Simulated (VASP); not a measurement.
Input of a VASP 6.6.1 run:

The input INCAR:

```
SYSTEM = BiAs
ALGO = Normal
EDIFF = 1E-8
ENCUT = 520
GGA = PE
ISIF = 2
ISMEAR = -1
LASPH = .True.
LCHARG = .False.
LEFG = .True.
LREAL = .False.
LWAVE = .False.
NBANDS = 28
NELM = 80
PREC = Accurate
SIGMA = 0.08
```

The input KPOINTS:

```
k-points
0
Gamma
  10 10 6
  0 0 0
```

File POSCAR:

```
BiAs
1.0
    5.0342678755      0.0000000000      0.0000000000
   -2.5171339378      4.3598038696      0.0000000000
    0.0000000000      0.0000000000      6.4956657388
As Bi
2 2
Direct
    0.3333333333      0.6666666667     -0.0274116503
    0.6666666667      0.3333333333      0.4725883497
    0.3333333333      0.6666666667      0.4034116503
    0.6666666667      0.3333333333      0.9034116503
```

Potentials or basis: VASP PAW PBE potentials, release 64 (As, Bi_d).

Launch:

```sh
$ cat potpaw_PBE.64/As/POTCAR potpaw_PBE.64/Bi_d/POTCAR > POTCAR
$ mpirun -np 1 vasp_std > vasp.out
```

Problem. Estimate the pressure.

Solution. 0.0 GPa.

Problem. Estimate the largest force.

Solution. 0.008 eV/Å.

Problem. Predict the band gap on the k mesh.

Solution. 0.18 eV (least direct gap 0.91 eV).

Electric field gradients, principal values (V/Å²):
| atom | least | middle | greatest (by size) |
| --- | --- | --- | --- |
| 1 As | -6.360 | -6.360 | 12.720 |
| 2 As | -6.360 | -6.360 | 12.720 |
| 3 Bi | 21.948 | 21.950 | -43.898 |
| 4 Bi | 21.948 | 21.950 | -43.898 |

Caveat: without QUAD_EFG the Cq values of the log hold for a quadrupole moment of 1 mb, not for the nuclei; spin-orbit coupling is left out, which moves the levels of the heavy elements. A k mesh can miss the band edges.

Time and hardware: the VASP run behind this (4 atoms in its input) took 4.9 min (wall time) on one MPI rank of Intel Xeon Platinum 8275CL (Skylake/Cascade Lake). The host was shared with other jobs.
